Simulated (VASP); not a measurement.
# WS2 (P6_3/mmc) in VASP: further runs, part 2 of 2

VASP 6.6.1.

## (3) Single point, PBEsol+D3(BJ)

INCAR

```
ALGO = Normal
EDIFF = 1E-7
ENCUT = 520
GGA = PS
ISIF = 2
ISMEAR = 0
IVDW = 12
LASPH = True
LCHARG = False
LREAL = False
LWAVE = False
NBANDS = 35
NELM = 80
PREC = Accurate
SIGMA = 0.02
```

KPOINTS

```
k-points
0
Gamma
  12 12 4
```

POSCAR

```
WS2
1.0
    3.1457373170      0.0000000000      0.0000000000
   -1.5728686585      2.7242884302      0.0000000000
    0.0000000000      0.0000000000     11.7347658293
W S
2 4
Direct
    0.3333333333      0.6666666667      0.7499961335
    0.6666666667      0.3333333333      0.2500038665
    0.3333333333      0.6666666667      0.1170061497
    0.6666666667      0.3333333333      0.6169986139
    0.3333333333      0.6666666667      0.3830013861
    0.6666666667      0.3333333333      0.8829938503
```

Potentials or basis: VASP PAW PBE potentials, release 64 (W_sv, S).

The run is started by

```console
> cat potpaw_PBE.64/W_sv/POTCAR potpaw_PBE.64/S/POTCAR > POTCAR
> mpirun -np 1 vasp_std > vasp.out
```

OUTCAR:

```text
EDIFF = 1E-7
   ENCUT = 520
   GGA = PS
   ISIF = 2
   ISMEAR = 0
   IVDW = 12
   LASPH = True
   LREAL = False
   NELM = 80
   PREC = Accurate
 IVDW          = 12

 ion  position               nearest neighbor table
   1  0.333  0.667  0.750-   4 2.39   4 2.39   4 2.39   6 2.39   6 2.39   6 2.39
   2  0.667  0.333  0.250-   5 2.39   5 2.39   5 2.39   3 2.39   3 2.39   3 2.39
   3  0.333  0.667  0.117-   2 2.39   2 2.39   2 2.39
   4  0.667  0.333  0.617-   1 2.39   1 2.39   1 2.39
   5  0.333  0.667  0.383-   2 2.39   2 2.39   2 2.39
   6  0.667  0.333  0.883-   1 2.39   1 2.39   1 2.39

  LATTYP: Found a hexagonal cell.
 ALAT       =     3.1457373170
 C/A-ratio  =     3.7303705449

  Lattice vectors:

 A1 = (   3.1457373170,   0.0000000000,   0.0000000000)
 A2 = (  -1.5728686585,   2.7242884302,   0.0000000000)
 A3 = (   0.0000000000,   0.0000000000,  11.7347658293)

Analysis of symmetry for initial positions (statically):
=====================================================================
 Subroutine PRICEL returns:
 Original cell was already a primitive cell.

 Routine SETGRP: Setting up the symmetry group for a
 hexagonal supercell.

 Subroutine GETGRP returns: Found 12 space group operations
 (whereof 12 operations were pure point group operations)
 out of a pool of 24 trial point group operations.

The static configuration has the point symmetry D_3d.

Analysis of symmetry for dynamics (positions and initial velocities):
=====================================================================
 Subroutine PRICEL returns:
 Original cell was already a primitive cell.

 Routine SETGRP: Setting up the symmetry group for a
 hexagonal supercell.

 Subroutine GETGRP returns: Found 12 space group operations
 (whereof 12 operations were pure point group operations)
 out of a pool of 24 trial point group operations.

The dynamic configuration has the point symmetry D_3d.

 Subroutine INISYM returns: Found 12 space group operations
 (whereof 12 operations are pure point group operations),
 and found     1 'primitive' translations

----------------------------------------------------------------------------------------

                                     Primitive cell

  volume of cell :     100.5657

  direct lattice vectors                    reciprocal lattice vectors
     3.145737317  0.000000000  0.000000000     0.317890497  0.183534164  0.000000000
    -1.572868659  2.724288430  0.000000000     0.000000000  0.367068328  0.000000000
     0.000000000  0.000000000 11.734765829     0.000000000  0.000000000  0.085216869

  length of vectors
     3.145737317  3.145737317 11.734765829     0.367068328  0.367068328  0.085216869

  position of ions in fractional coordinates (direct lattice)
     0.333333333  0.666666667  0.749996133
     0.666666667  0.333333333  0.250003867
     0.333333333  0.666666667  0.117006150
     0.666666667  0.333333333  0.616998614
     0.333333333  0.666666667  0.383001386
     0.666666667  0.333333333  0.882993850

  ion indices of the primitive-cell ions
   primitive index   ion index
                 1           1
                 2           2
                 3           3
                 4           4
                 5           5
                 6           6

[... 28 lines left out ...]
  0.000000  0.000000  0.000000      1.000000
  0.083333  0.000000  0.000000      6.000000
  0.166667  0.000000  0.000000      6.000000
  0.250000 -0.000000  0.000000      6.000000
  0.333333 -0.000000  0.000000      6.000000
  0.416667 -0.000000  0.000000      6.000000
[... 16 lines left out ...]
  0.166667  0.000000  0.250000      6.000000
  0.000000  0.166667  0.250000      6.000000
 [... further k-points ...]
   k-points           NKPTS =     69   k-points in BZ     NKDIM =     69   number of bands    NBANDS=     35
   number of dos      NEDOS =    301   number of ions     NIONS =      6
   total plane-waves  NPLWV =  51840
   dimension x,y,z NGX =    24 NGY =   24 NGZ =   90
   dimension x,y,z NGXF=    48 NGYF=   48 NGZF=  180
   ions per type =               2   4
   NGX,Y,Z   is equivalent  to a cutoff of  12.68, 12.68, 12.75 a.u.
   NGXF,Y,Z  is equivalent  to a cutoff of  25.37, 25.37, 25.50 a.u.
 SYSTEM =  unknown system
   PREC   = accura    normal or accurate (medium, high low for compatibility)
   ISTART =      0    job   : 0-new  1-cont  2-samecut
   ICHARG =      2    charge: 1-file 2-atom 10-const
   ISPIN  =      1    spin polarized calculation?
   LNONCOLLINEAR =      F non collinear calculations
   LSORBIT =      F    spin-orbit coupling
   LASPH  =      T    aspherical Exc in radial PAW
   ENCUT  =  520.0 eV  38.22 Ry    6.18 a.u.   5.85  5.85 21.82*2*pi/ulx,y,z
   NELM   =     80;   NELMIN=  2; NELMDL= -5     # of ELM steps
   EDIFF  = 0.1E-06   stopping-criterion for ELM
   LREAL  =      F    real-space projection
   EDIFFG = 0.1E-05   stopping-criterion for IOM
   NSW    =      0    number of steps for IOM
   IBRION =     -1    ionic relax: 0-MD 1-quasi-New 2-CG
   NFREE  =      0    steps in history (QN), initial steepest desc. (CG)
   ISIF   =      2    stress and relaxation
   ISYM   =      2    0-nonsym 1-usesym 2-fastsym
   POTIM  = 0.5000    time-step for ionic-motion
   TEBEG  =    0.0;   TEEND  =   0.0 temperature during run
   PSTRESS=    0.0 pullay stress
   NELECT =      52.0000    total number of electrons
   NUPDOWN=      -1.0000    fix difference up-down
   EMIN   =  10.00;   EMAX   =-10.00  energy-range for DOS
   EFERMI =   0.00;   METHOD = LEGACY
   ISMEAR =     0;   SIGMA  =   0.02  broadening in eV -4-tet -1-fermi 0-gaus
   EFERMI_NEDOS =   21; number of points for ismear=-14 and -15
   IALGO  =     38    algorithm
   IMIX   =      4    mixing-type and parameters
     AMIX     =   0.40;   BMIX     =  1.00
     AMIX_MAG =   1.60;   BMIX_MAG =  1.00
  volume/ion in A,a.u.               =      16.76       113.11
  Fermi-wavevector in a.u.,A,eV,Ry     =   1.313992  2.483084 23.491468  1.726574
  Thomas-Fermi vector in A             =   2.444276
   LORBIT       =      0    0 simple, 1 ext, 2 COOP (PROOUT), +10 PAW based schemes
   GGA     = PS    functional components
   LHFCALC =     F    Hartree Fock is set to
   AEXX    =    0.0000 exact exchange contribution
   IVDW    =    12    specifies the selected vdW correction
   LEPSILON=     F    determine dielectric tensor
   LRPA    =     F    only Hartree local field effects (RPA)
 non-spin polarized calculation
 Gauss-broadening in eV      SIGMA  =   0.02
  energy-cutoff  :      520.00
  volume of cell :      100.57
 maximum number of plane-waves:      2730
   NGX = 11   NGY = 11   NGZ = 43

 number of electron      51.9999998 magnetization

 Free energy of the ion-electron system (eV)
  ---------------------------------------------------
  ext. energy  EPLUGINS =         0.00000000
  ---------------------------------------------------
  free energy    TOTEN  =       -50.47138662 eV

  energy without entropy =      -50.47138662  energy(sigma->0) =      -50.47138662

 E-fermi :   8.6200     XC(G=0): -11.4947

 val. band max:        8.3207118883   @ k =   0.0000   0.0000   0.0000
 cond. band min:       8.9990628877   @ k =   0.1667   0.1667   0.0000
 fundamental gap:      0.6783509994
 Fermi energy:         8.6200276026

 k-point     1 :       0.0000    0.0000    0.0000
  band No.  band energies     occupation
      1     -66.4265      2.00000
      2     -66.4265      2.00000
      3     -30.7074      2.00000
      4     -30.7072      2.00000
      5     -30.5182      2.00000
      6     -30.5182      2.00000
[... 901 lines left out ...]
     34      11.2470      0.00000
     35      14.6265      0.00000

 [... further k-points ...]

------------------------ aborting loop because EDIFF is reached ----------------------------------------

 Edisp (eV)   -2.45584

 E8    (eV) :    -1.5937

  FORCE on cell =-STRESS in cart. coord.  units (eV):
  Direction    XX          YY          ZZ          XY          YZ          ZX
  --------------------------------------------------------------------------------------
  -------------------------------------------------------------------------------------
  Total      -1.89457    -1.89457     0.11896    -0.00000     0.00000     0.00000
  in kB     -30.18358   -30.18358     1.89519    -0.00000     0.00000     0.00000
  external pressure =      -19.49 kB  Pullay stress =        0.00 kB

 VOLUME and BASIS-vectors are now :
 -----------------------------------------------------------------------------
  energy-cutoff  :      520.00
  volume of cell :      100.57
      direct lattice vectors                 reciprocal lattice vectors
     3.145737317  0.000000000  0.000000000     0.317890497  0.183534164  0.000000000
    -1.572868659  2.724288430  0.000000000     0.000000000  0.367068328  0.000000000
     0.000000000  0.000000000 11.734765829     0.000000000  0.000000000  0.085216869

 POSITION                                       TOTAL-FORCE (eV/Angst)
 -----------------------------------------------------------------------------------
     -0.00000      1.81619      8.80103        -0.000000      0.000000      0.000084
      1.57287      0.90810      2.93374         0.000000      0.000000     -0.000084
     -0.00000      1.81619      1.37304        -0.000000      0.000000     -0.018721
      1.57287      0.90810      7.24033        -0.000000      0.000000     -0.018635
     -0.00000      1.81619      4.49443         0.000000     -0.000000      0.018635
      1.57287      0.90810     10.36173         0.000000     -0.000000      0.018721
 -----------------------------------------------------------------------------------
    total drift:                                0.000000     -0.000000      0.000000

  FREE ENERGIE OF THE ION-ELECTRON SYSTEM (eV)
  ---------------------------------------------------
  free  energy   TOTEN  =       -52.9272245810 eV

  energy  without entropy=      -52.9272245810  energy(sigma->0) =      -52.92722458
```

stdout:

```text
POSCAR found type information on POSCAR W S
 POSCAR found :  2 types and       6 ions
 scaLAPACK will be used
 -----------------------------------------------------------------------------
|                                                                             |
|                                                                             |
|     You enforced a specific xc type in the INCAR file but a different       |
|     I HOPE YOU KNOW WHAT YOU ARE DOING!                                     |
|                                                                             |
 -----------------------------------------------------------------------------

 LDA part: xc-table for (Slater+PW92), standard interpolation
 POSCAR, INCAR and KPOINTS ok, starting setup
 FFT: planning ... GRIDC
 FFT: planning ... GRID_SOFT
 FFT: planning ... GRID
 WAVECAR not read
 entering main loop
```

It took 3.4 min on 1 thread of AMD EPYC 7R13 (Zen 3), shared host; peak memory 0.32 GiB.

Results:

```
Free energy                : -52.9272 eV
Pressure                   : -1.9 GPa
Largest force              : 0.019 eV/Å
Band gap on the k mesh     : 0.68 eV (least direct gap 1.78 eV)
Dispersion energy per atom : -0.409 eV
```

Forces in eV/Å, atoms in the order of the input:
```
W    0.000  0.000  0.000
W    0.000  0.000  0.000
S    0.000  0.000 -0.019
S    0.000  0.000 -0.019
S    0.000  0.000  0.019
S    0.000  0.000  0.019
```

Levels at points of the mesh, in eV from the valence-band top:
| k point | band 23 | band 24 | band 25 | band 26 | band 27 | band 28 | band 29 | band 30 |
| --- | --- | --- | --- | --- | --- | --- | --- | --- |
| (0.00, 0.00, 0.00) | -2.42 | -1.48 | -1.23 | 0.00 | 2.09 | 2.09 | 2.11 | 2.11 |
| (0.50, 0.00, 0.00) | -2.30 | -2.05 | -1.93 | -1.72 | 2.10 | 2.18 | 2.35 | 2.76 |
| (0.00, 0.00, 0.50) | -2.48 | -2.48 | -0.28 | -0.28 | 2.07 | 2.07 | 2.07 | 2.07 |
| (0.50, 0.00, 0.50) | -2.11 | -2.11 | -1.85 | -1.85 | 2.13 | 2.13 | 2.60 | 2.60 |

Caveat: the PAW data sets were made with another functional, which shifts forces and pressure a little; spin-orbit coupling is left out, which moves the levels of the heavy elements. A k mesh can miss the band edges.
